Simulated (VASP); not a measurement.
# Bi (Im-3m) in VASP: settings compared, part 2 of 3

VASP 6.6.1. Earlier steps stand in the parts before.

## (3) Elastic constants, PBEsol+D3(BJ)

File INCAR:

```
ALGO = Normal
EDIFF = 1E-8
ENCUT = 500
GGA = PS
GGA_COMPAT = F
IBRION = 6
ISIF = 3
ISMEAR = 1
IVDW = 12
LASPH = T
LCHARG = F
LREAL = F
LWAVE = F
NBANDS = 14
NELM = 120
NFREE = 2
NSW = 1
POTIM = 0.015
PREC = Accurate
SIGMA = 0.05
```

File KPOINTS:

```
k-points
0
Gamma
  7 7 7
```

File POSCAR:

```
Bi
1.0
   -1.9814305300      1.9814305300      1.9814305300
    1.9814305300     -1.9814305300      1.9814305300
    1.9814305300      1.9814305300     -1.9814305300
Bi
1
Direct
    0.0000000000      0.0000000000      0.0000000000
```

Potentials or basis: VASP PAW PBE potentials, release 64 (Bi_d).

The run is started by

```console
> cat potpaw_PBE.64/Bi_d/POTCAR > POTCAR
> mpirun -np 1 vasp_std > vasp.out
```

OUTCAR:

```text
EDIFF = 1E-8
   ENCUT = 500
   GGA = PS
   IBRION = 6
   ISIF = 3
   ISMEAR = 1
   IVDW = 12
   LASPH = T
   LREAL = F
   NELM = 120
   NFREE = 2
   NSW = 1
   POTIM = 0.015
   PREC = Accurate
 IVDW          = 12

 ion  position               nearest neighbor table
   1  0.000  0.000  0.000-

[... 792 lines left out ...]
      0.000000  0.000000  0.000000     0.280000    0.960000    0.000000

   2 f/i=    0.000000 THz     0.000000 2PiTHz    0.000000 cm-1     0.000000 meV
             X         Y         Z           dx          dy          dz
      0.000000  0.000000  0.000000     0.960000   -0.280000    0.000000

   3 f/i=    0.000000 THz     0.000000 2PiTHz    0.000000 cm-1     0.000000 meV
             X         Y         Z           dx          dy          dz
      0.000000  0.000000  0.000000     0.000000    0.000000    1.000000

--------------------------------------------------------------------------------------------------------

 ELASTIC MODULI CONTR FROM IONIC RELAXATION (kBar)
 Direction    XX          YY          ZZ          XY          YZ          ZX
 --------------------------------------------------------------------------------
 XX           0.0000      0.0000      0.0000      0.0000      0.0000      0.0000
 YY           0.0000      0.0000      0.0000      0.0000      0.0000      0.0000
 ZZ           0.0000      0.0000      0.0000      0.0000      0.0000      0.0000
 XY           0.0000      0.0000      0.0000      0.0000      0.0000      0.0000
 YZ           0.0000      0.0000      0.0000      0.0000      0.0000      0.0000
 ZX           0.0000      0.0000      0.0000      0.0000      0.0000      0.0000
 --------------------------------------------------------------------------------

 TOTAL ELASTIC MODULI (kBar)
 Direction    XX          YY          ZZ          XY          YZ          ZX
 --------------------------------------------------------------------------------
 XX         267.9515    645.1155    645.1155      0.0000      0.0000      0.0000
 YY         645.1155    267.9515    645.1155      0.0000      0.0000     -0.0000
 ZZ         645.1155    645.1155    267.9515     -0.0000     -0.0000      0.0000
 XY           0.0000      0.0000     -0.0000   -305.9705      0.0000      0.0000
 YZ           0.0000      0.0000     -0.0000      0.0000   -305.9705      0.0000
 ZX           0.0000     -0.0000      0.0000      0.0000      0.0000   -305.9705
 --------------------------------------------------------------------------------
```

OSZICAR:

```text
N       E                     dE             d eps       ncg     rms          rms(c)
DAV:   1     0.113594859130E+03    0.11359E+03   -0.73916E+03   572   0.121E+03
DAV:   2     0.245245038461E+01   -0.11114E+03   -0.10762E+03   584   0.333E+02
DAV:   3    -0.402342553843E+01   -0.64759E+01   -0.64580E+01   728   0.789E+01
[... 176 lines left out ...]
DAV:   4    -0.417093931062E+01   -0.58431E-05   -0.15936E-04   728   0.148E-01    0.700E-03
DAV:   5    -0.417093832901E+01    0.98161E-06   -0.68693E-06   750   0.274E-02    0.463E-03
DAV:   6    -0.417093710506E+01    0.12240E-05   -0.28602E-06   710   0.263E-02    0.201E-04
DAV:   7    -0.417093705694E+01    0.48113E-07   -0.12574E-07   892   0.360E-03    0.385E-04
DAV:   8    -0.417093705765E+01   -0.70736E-09   -0.22219E-08   636   0.245E-03
  15 F= -.46941696E+01 E0= -.46938400E+01  d E =-.988689E-03
```

Run time: 2.7 min. Hardware: 1 thread of Intel Xeon 6975P-C (Granite Rapids), shared host; peak memory 0.22 GiB.

What came out:

* Elastic constants C11, C12, C44: 23, 61, -31 GPa
* Voigt bulk modulus: 48 GPa
* Dispersion energy per atom: -0.523 eV

Elastic tensor in Voigt notation (GPa, in the Cartesian axes of the cell as first typed):
```
 23  61  61   0   0   0
 61  23  61   0   0   0
 61  61  23   0   0   0
  0   0   0 -31   0   0
  0   0   0   0 -31   0
  0   0   0   0   0 -31
```

Clamped-ion elastic tensor (GPa):
```
 23  61  61   0   0   0
 61  23  61   0   0   0
 61  61  23   0   0   0
  0   0   0 -31   0   0
  0   0   0   0 -31   0
  0   0   0   0   0 -31
```

Pressure term: the cell is under a tension of 4.0 GPa (a pressure of −4.0 GPa), the mean of the first three numbers on the first "in kB" line of OUTCAR. That line isn't among those quoted here. By the convention of its IBRION = 6 tables, VASP leaves the pressure out of the nine constants of the upper-left block (C11, C12, …, C33). The slopes of stress against strain, which give the moduli and decide stability, include it. So 4.0 GPa was taken from those nine, and the others, such as C44, are unchanged. That makes C11 23 GPa in place of 27, and the Voigt bulk modulus 48 GPa in place of 52. The table in the OUTCAR excerpt is as VASP printed it.

Caveat: the cell is under stress, which shifts elastic constants; three body term missing; the elastic tensor has a negative eigenvalue, so either the cell is unstable as it stands or the mesh is too thin; the PAW data sets were made with another functional, which shifts forces and pressure a little; spin-orbit coupling is left out, which moves the levels of the heavy elements.

## (4) Single point, PBE

File POSCAR:

```
Bi
1.0
   -1.9814305318      1.9814305318      1.9814305318
    1.9814305318     -1.9814305318      1.9814305318
    1.9814305318      1.9814305318     -1.9814305318
Bi
1
Direct
    0.0000000000      0.0000000000      0.0000000000
```

File INCAR.step1:

```
GGA = PE ; ISMEAR = 1
SIGMA = 0.1 ; LWAVE = False
LCHARG = True ; NBANDS = 22
PREC = Accurate ; LASPH = True
LREAL = False ; ALGO = Normal
EDIFF = 1E-6 ; NELM = 120
GGA_COMPAT = False ; ENCUT = 490
```

File KPOINTS.step1:

```
k-points
0
Gamma
  11 11 11
```

File INCAR.step2:

```
GGA = PE ; ISMEAR = -5
LWAVE = False ; LCHARG = False
NBANDS = 22 ; PREC = Accurate
LASPH = True ; LREAL = False
ALGO = Normal ; EDIFF = 1E-6
NELM = 120 ; GGA_COMPAT = False
ENCUT = 490 ; NEDOS = 4001
LORBIT = 11 ; EMIN = -9.0786
EMAX = 15.9214 ; ICHARG = 11
```

File KPOINTS.step2:

```
Automatic mesh
0
Gamma
  29 29 29
  0 0 0
```

Potentials or basis: VASP PAW PBE potentials, release 64 (Bi_d).

The run is started by

```console
> cat potpaw_PBE.64/Bi_d/POTCAR > POTCAR
> cp INCAR.step1 INCAR
> cp KPOINTS.step1 KPOINTS
> mpirun -np 1 vasp_std > vasp.out
> cp INCAR.step2 INCAR
> cp KPOINTS.step2 KPOINTS
> mpirun -np 1 vasp_std > vasp.out
```

OUTCAR:

```text
GGA = PE
   ISMEAR = -5
   PREC = Accurate
   LASPH = True
   LREAL = False
   EDIFF = 1E-6
   NELM = 120
   ENCUT = 490
   LORBIT = 11
   EMIN = -9.0786
   ICHARG = 11

 ion  position               nearest neighbor table
   1  0.000  0.000  0.000-

  LATTYP: Found a body centered cubic cell.
 ALAT       =     3.9628610636

  Lattice vectors:

 A1 = (  -1.9814305318,   1.9814305318,   1.9814305318)
 A2 = (   1.9814305318,  -1.9814305318,   1.9814305318)
 A3 = (   1.9814305318,   1.9814305318,  -1.9814305318)

Analysis of symmetry for initial positions (statically):
=====================================================================
 Subroutine PRICEL returns:
 Original cell was already a primitive cell.

 Routine SETGRP: Setting up the symmetry group for a
 body centered cubic supercell.

 Subroutine GETGRP returns: Found 48 space group operations
 (whereof 48 operations were pure point group operations)
 out of a pool of 48 trial point group operations.

The static configuration has the point symmetry O_h .

Analysis of symmetry for dynamics (positions and initial velocities):
=====================================================================
 Subroutine PRICEL returns:
 Original cell was already a primitive cell.

 Routine SETGRP: Setting up the symmetry group for a
 body centered cubic supercell.

 Subroutine GETGRP returns: Found 48 space group operations
 (whereof 48 operations were pure point group operations)
 out of a pool of 48 trial point group operations.

The dynamic configuration has the point symmetry O_h .

 Subroutine INISYM returns: Found 48 space group operations
 (whereof 48 operations are pure point group operations),
 and found     1 'primitive' translations

----------------------------------------------------------------------------------------

                                     Primitive cell

  volume of cell :      31.1169

  direct lattice vectors                    reciprocal lattice vectors
    -1.981430532  1.981430532  1.981430532     0.000000000  0.252342937  0.252342937
     1.981430532 -1.981430532  1.981430532     0.252342937  0.000000000  0.252342937
     1.981430532  1.981430532 -1.981430532     0.252342937  0.252342937  0.000000000

  length of vectors
     3.431938353  3.431938353  3.431938353     0.356866804  0.356866804  0.356866804

  position of ions in fractional coordinates (direct lattice)
     0.000000000  0.000000000  0.000000000

  ion indices of the primitive-cell ions
   primitive index   ion index
                 1           1

----------------------------------------------------------------------------------------

 KPOINTS: Automatic mesh

Automatic generation of k-mesh.
 Grid dimensions read from file:
 generate k-points for:   29   29   29

 Generating k-lattice:

  Cartesian coordinates                     Fractional coordinates (reciprocal lattice)
     0.000000000  0.008701481  0.008701481     0.034482759  0.000000000  0.000000000
     0.008701481  0.000000000  0.008701481     0.000000000  0.034482759  0.000000000
     0.008701481  0.008701481  0.000000000     0.000000000  0.000000000  0.034482759

  Length of vectors
     0.012305752  0.012305752  0.012305752

  Shift w.r.t. Gamma in fractional coordinates (k-lattice)
     0.000000000  0.000000000  0.000000000

 TETIRR: Found  29434 inequivalent tetrahedra from   146334

 Subroutine IBZKPT returns following result:
 ===========================================

 Found    680 irreducible k-points:

 Following reciprocal coordinates:
            Coordinates               Weight
  0.000000  0.000000  0.000000      1.000000
  0.034483  0.000000  0.000000     12.000000
  0.068966  0.000000  0.000000     12.000000
  0.103448  0.000000  0.000000     12.000000
  0.137931  0.000000  0.000000     12.000000
  0.172414  0.000000  0.000000     12.000000
[... 16 lines left out ...]
  0.275862  0.034483  0.000000     48.000000
  0.310345  0.034483  0.000000     48.000000
 [... further k-points ...]
   k-points           NKPTS =    680   k-points in BZ     NKDIM =    680   number of bands    NBANDS=     22
   number of dos      NEDOS =   4001   number of ions     NIONS =      1
   total plane-waves  NPLWV =  21952
   dimension x,y,z NGX =    28 NGY =   28 NGZ =   28
   dimension x,y,z NGXF=    56 NGYF=   56 NGZF=   56
   ions per type =               1
   NGX,Y,Z   is equivalent  to a cutoff of  13.56, 13.56, 13.56 a.u.
   NGXF,Y,Z  is equivalent  to a cutoff of  27.13, 27.13, 27.13 a.u.
 SYSTEM =  unknown system
   PREC   = accura    normal or accurate (medium, high low for compatibility)
   ISTART =      0    job   : 0-new  1-cont  2-samecut
   ICHARG =     11    charge: 1-file 2-atom 10-const
   ISPIN  =      1    spin polarized calculation?
   LNONCOLLINEAR =      F non collinear calculations
   LSORBIT =      F    spin-orbit coupling
   LASPH  =      T    aspherical Exc in radial PAW
   ENCUT  =  490.0 eV  36.01 Ry    6.00 a.u.   6.19  6.19  6.19*2*pi/ulx,y,z
   NELM   =    120;   NELMIN=  2; NELMDL=  0     # of ELM steps
   EDIFF  = 0.1E-05   stopping-criterion for ELM
   LREAL  =      F    real-space projection
   EDIFFG = 0.1E-04   stopping-criterion for IOM
   NSW    =      0    number of steps for IOM
   IBRION =     -1    ionic relax: 0-MD 1-quasi-New 2-CG
   NFREE  =      0    steps in history (QN), initial steepest desc. (CG)
   ISIF   =      2    stress and relaxation
   ISYM   =      2    0-nonsym 1-usesym 2-fastsym
   POTIM  = 0.5000    time-step for ionic-motion
   TEBEG  =    0.0;   TEEND  =   0.0 temperature during run

   SCALEE = 1.0000    scale energy and forces
   PSTRESS=    0.0 pullay stress
   NELECT =      15.0000    total number of electrons
   NUPDOWN=      -1.0000    fix difference up-down
   EMIN   =  -9.08;   EMAX   = 15.92  energy-range for DOS
   EFERMI =   0.00;   METHOD = LEGACY
   ISMEAR =    -5;   SIGMA  =   0.20  broadening in eV -4-tet -1-fermi 0-gaus
   EFERMI_NEDOS =   21; number of points for ismear=-14 and -15
   IALGO  =     38    algorithm
   IMIX   =      4    mixing-type and parameters
     AMIX     =   0.40;   BMIX     =  1.00
     AMIX_MAG =   1.60;   BMIX_MAG =  1.00
  volume/ion in A,a.u.               =      31.12       209.99
  Fermi-wavevector in a.u.,A,eV,Ry     =   1.283630  2.425708 22.418388  1.647705
  Thomas-Fermi vector in A             =   2.415871
   LORBIT       =     11    0 simple, 1 ext, 2 COOP (PROOUT), +10 PAW based schemes
   GGA     = PE    functional components
   LHFCALC =     F    Hartree Fock is set to
   AEXX    =    0.0000 exact exchange contribution
   IVDW    =     0    specifies the selected vdW correction
   LEPSILON=     F    determine dielectric tensor
   LRPA    =     F    only Hartree local field effects (RPA)

   CSHIFT  =0.1000    complex shift for real part using Kramers Kronig

   OMEGAMAX=  -1.0    maximum frequency
 non-spin polarized calculation
 Fermi weights with tetrahedron method with Bloechl corrections
  energy-cutoff  :      490.00
  volume of cell :       31.12
 maximum number of plane-waves:       784
 NGX is ok and might be reduce to    28

 number of electron      14.9999994 magnetization

 Free energy of the ion-electron system (eV)
  ---------------------------------------------------
  ext. energy  EPLUGINS =         0.00000000
  ---------------------------------------------------
  free energy    TOTEN  =        -3.75497429 eV

  energy without entropy =       -3.75497429  energy(sigma->0) =       -3.75497429

 E-fermi :   7.9143     XC(G=0): -10.2937

 val. band max:        7.9334437214   @ k =   0.1379   0.0690   0.0690
 cond. band min:       7.8383426387   @ k =   0.1724   0.1724   0.1724
 fundamental gap:     -0.0951010827
 Fermi energy:         7.9143354208

 k-point     1 :       0.0000    0.0000    0.0000
  band No.  band energies     occupation
      1     -15.1219      2.00000
      2     -15.1219      2.00000
      3     -15.1219      2.00000
      4     -14.9924      2.00000
      5     -14.9924      2.00000
      6      -5.6026      2.00000
[... 11 lines left out ...]
     18      20.7080      0.00000
     19      31.8657      0.00000
[... 485 lines left out ...]
 k-point    24 :       0.3103    0.0345    0.0000
  band No.  band energies     occupation
      1     -15.1498      2.00000
      2     -15.0920      2.00000
      3     -15.0091      2.00000
      4     -14.9982      2.00000
      5     -14.9677      2.00000
      6      -3.7618      2.00000
[... 11 lines left out ...]
     18      26.8246      0.00000
     19      27.6043      0.00000

 [... further k-points ...]

 [bands above 19 left out]

------------------------ aborting loop because EDIFF is reached ----------------------------------------

  FORCE on cell =-STRESS in cart. coord.  units (eV):
  Direction    XX          YY          ZZ          XY          YZ          ZX
  --------------------------------------------------------------------------------------
  -------------------------------------------------------------------------------------
  Total        0.1658857      0.1658857      0.1658857      0.0000000      0.0000000      0.0000000
  in kB        8.5412804      8.5412804      8.5412804      0.0000000      0.0000000      0.0000000
  external PRESSURE =       8.5412804 kB  Pullay stress =       0.0000000 kB

 VOLUME and BASIS-vectors are now :
 -----------------------------------------------------------------------------
  energy-cutoff  :      490.00
  volume of cell :       31.12
      direct lattice vectors                 reciprocal lattice vectors
    -1.981430532  1.981430532  1.981430532     0.000000000  0.252342937  0.252342937
     1.981430532 -1.981430532  1.981430532     0.252342937  0.000000000  0.252342937
     1.981430532  1.981430532 -1.981430532     0.252342937  0.252342937  0.000000000

 POSITION                                       TOTAL-FORCE (eV/Angst)
 -----------------------------------------------------------------------------------
      0.00000      0.00000      0.00000         0.000000     -0.000000      0.000000
 -----------------------------------------------------------------------------------
    total drift:                                0.000000     -0.000000     -0.000000

  FREE ENERGIE OF THE ION-ELECTRON SYSTEM (eV)
  ---------------------------------------------------
  free  energy   TOTEN  =        -3.7549742858 eV

  energy  without entropy=       -3.7549742858  energy(sigma->0) =       -3.75497429

 total charge

# of ion       s       p       d       tot
------------------------------------------
    1        1.555   1.259   9.919  12.734
```

Wall time 2.5 min (1 thread of Intel Xeon 6975P-C (Granite Rapids), shared host); peak memory 0.51 GiB.

Results:

| Item | Value |
| --- | --- |
| Valence electrons inside the program's atomic spheres | Bi 12.73 |
| Density of states at the Fermi level | 0.67 states/eV/atom |

Levels at points of the mesh, in eV from the Fermi level:
| k point | band 5 | band 6 | band 7 | band 8 | band 9 | band 10 |
| --- | --- | --- | --- | --- | --- | --- |
| (0.00, 0.00, 0.00) | -22.91 | -13.52 | 5.12 | 5.12 | 5.12 | 9.13 |

Caveat: spin-orbit coupling is left out, which moves the levels of the heavy elements; tetrahedron occupations give inexact forces and stress in metals.

## (5) Single point, PBE

POSCAR is that of step 4.

INCAR.step1 is that of step 4.

KPOINTS.step1 is that of step 4.

INCAR.step2 is that of step 4.

File KPOINTS.step2:

```
Automatic mesh
0
Gamma
  23 23 23
  0 0 0
```

The run is started by

```console
> cat potpaw_PBE.64/Bi_d/POTCAR > POTCAR
> cp INCAR.step1 INCAR
> cp KPOINTS.step1 KPOINTS
> mpirun -np 1 vasp_std > vasp.out
> cp INCAR.step2 INCAR
> cp KPOINTS.step2 KPOINTS
> mpirun -np 1 vasp_std > vasp.out
```

Run time: 2.5 min. Hardware: 1 thread of Intel Xeon Platinum 8259CL at 2.50GHz (Skylake/Cascade Lake), shared host; peak memory 0.33 GiB.

It converged, with:

```
Valence electrons inside the program's atomic spheres : Bi 12.73
Density of states at the Fermi level                  : 0.66 states/eV/atom
```

Levels at points of the mesh, in eV from the Fermi level:
| k point | band 3 | band 4 | band 5 | band 6 | band 7 | band 8 | band 9 | band 10 | band 11 | band 12 |
| --- | --- | --- | --- | --- | --- | --- | --- | --- | --- | --- |
| (0.00, 0.00, 0.00) | -23.04 | -22.91 | -22.91 | -13.52 | 5.12 | 5.12 | 5.12 | 9.13 | 10.48 | 10.48 |

Caveat: spin-orbit coupling is left out, which moves the levels of the heavy elements; tetrahedron occupations give inexact forces and stress in metals.

(Continued in part 3 of 3.)
